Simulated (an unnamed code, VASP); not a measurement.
B3AsN2: VASP beside the unnamed code

The input INCAR:

```
ALGO     = Normal         # electronic algorithm
EDIFF    = 1E-6           # SCF threshold, eV
ENCUT    = 600            # plane-wave cutoff, eV
GGA      = PE             # functional
GGA_COMPAT= F            
ISIF     = 2              # what is computed and relaxed
ISMEAR   = -1             # smearing method
LASPH    = T              # aspherical terms in the spheres
LCHARG   = F              # write CHGCAR
LREAL    = F              # projectors in reciprocal space
LWAVE    = F              # write WAVECAR
NBANDS   = 21             # bands
NELM     = 120            # most SCF steps
PREC     = Accurate       # precision mode
SIGMA    = 0.02           # smearing width, eV
```

File KPOINTS:

```
k-points
0
Gamma
  12 12 12
```

File POSCAR:

```
B3AsN2
1.0
   -1.4210405180      1.4210405180      6.0669856882
    1.4210405180     -1.4210405180      6.0669856882
    1.4210405180      1.4210405180     -6.0669856882
N B As
2 3 1
Direct
    0.1800670328      0.1800670328      0.0000000000
    0.8199329672      0.8199329672      0.0000000000
    0.7500000000      0.2500000000      0.5000000000
    0.3902944863      0.8902944863      0.5000000000
    0.1097055137      0.6097055137      0.5000000000
    0.5000000000      0.5000000000      0.0000000000
```

Input for the unnamed code:

```yaml
crystal:
  lattice:
    - [-1.421040518, 1.421040518, 6.0669856882]
    - [1.421040518, -1.421040518, 6.0669856882]
    - [1.421040518, 1.421040518, -6.0669856882]
  atoms:
    - { symbol: "N", position: [0.1800670328, 0.1800670328, 0.0] }
    - { symbol: B, position: [0.75, 0.25, 0.5] }
    - { symbol: "N", position: [0.8199329672, 0.8199329672, 0.0] }
    - { symbol: B, position: [0.3902944863, 0.8902944863, 0.5] }
    - { symbol: As, position: [0.5, 0.5, 0.0] }
    - { symbol: B, position: [0.1097055137, 0.6097055137, 0.5] }
kpoints:
  mp_grid: { grid: [12, 12, 12] }
  band_path:
    path:
      - [[0.0, 0.0, 0.0], [1.497899818408e-17, -1.497899818408e-17, 0.5], [0.25, 0.25, 0.25], [1.680666006203e-17, 0.5, -1.680666006203e-17], [0.0, 0.0, 0.0], [0.5, 0.5, -0.5], [0.2637153530067, 0.7362846469933, -0.2637153530067]]
      - [[-0.2637153530067, 0.2637153530067, 0.2637153530067], [0.0, 0.0, 0.0]]
      - [[1.497899818408e-17, -1.497899818408e-17, 0.5], [-0.02743070601342, 0.02743070601342, 0.5]]
      - [[0.5, 0.5, -0.02743070601342], [0.5, 0.5, -0.5]]
    npoints: 10
hamiltonian:
  xc: pbe
scf:
  occupations: { method: fermi_dirac, width: 0.02 }
  n_extra_bands: 5
output:
  forces: true
  stress: true
  eigenvalues: true
```

Alike in both runs: task single point; functional PBE; k mesh 12 × 12 × 12; occupations fermi-dirac, width 0.02 eV; no spin polarisation.

|  | VASP | unnamed code |
| --- | --- | --- |
| version | VASP 6.6.1 | unnamed code |
| potentials or method | VASP PAW PBE potentials, release 64 (N, B, As) | plane waves, PAW |
| plane-wave cutoff (eV) | 600 | 420 |
| valence electrons in the cell | 24 | 34 |

|  | VASP | unnamed code | unnamed code less VASP |
| --- | --- | --- | --- |
| gap on the k mesh at the Fermi level (eV) | 0.87 | 0.89 | +0.015 |
| pressure (GPa) | 3.8 | 3.1 | -0.70 |
| rms of the force components (eV/Å) | 0.130 | 0.089 | -0.0411 |

VASP's potentials hold 24 valence electrons a cell and the unnamed code's 34, so a difference there can come from the potentials and not from the codes.

How long it took:

- unnamed code: 10 s of wall time on 4 threads of an AMD EPYC 7R43 (Zen 3), started by `dft run input.yaml --threads 4 --pin off --max-ram 6451MiB --backend cpu --events-out ev --progress --plain --runs-dir out`.

Each run was timed once on a shared host, so it is rough. A run may also have computed things that aren't shown. The unnamed code was a development build.
